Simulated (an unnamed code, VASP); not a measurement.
## BaO: VASP beside the unnamed code

```
CELL_PARAMETERS angstrom
0.00000 2.71283 2.71283
2.71283 0.00000 2.71283
2.71283 2.71283 0.00000
ATOMIC_POSITIONS crystal
Ba 0.00000 0.00000 0.00000
O 0.50000 0.50000 0.50000
```

Change from the starting cell: volume scaled by 0.96.

Alike in both runs: task single point; functional LDA; k mesh 8 × 8 × 8; occupations fermi-dirac, width 0.02 eV; no spin polarisation.

|  | VASP | unnamed code |
| --- | --- | --- |
| version | VASP 6.6.1 | unnamed code |
| potentials or method | VASP PAW LDA potentials, release 64 (Ba_sv, O), cutoff 600 eV | all-electron LAPW, scalar-relativistic |

The unnamed code gave:

```
gap on the k mesh at the Fermi level (eV) : 1.66
pressure (GPa)                            : 0.4
```

**Question.** Which values does VASP return?

**Answer.** gap on the k mesh at the Fermi level (eV): 1.58; pressure (GPa): 2.6.

LDA's correlation is that of Perdew and Zunger in VASP and of Perdew and Wang (1992) in the unnamed code. The unnamed code ran all-electron here, and VASP with PAW potentials.

Spin-orbit coupling is off throughout.

How long it took:

- unnamed code: 6.4 s of wall time on 1 thread of an Intel Xeon Platinum 8488C (Sapphire Rapids), started by `dft run input.yaml --threads 1 --pin off --max-ram 3072MiB --backend cpu --events-out ev --progress --plain --runs-dir out`.

Each time is that of a single run on a host shared with other jobs, which can slow it. A time includes anything else that the run computed. The unnamed code was a development build. These times show the scale of the cost.
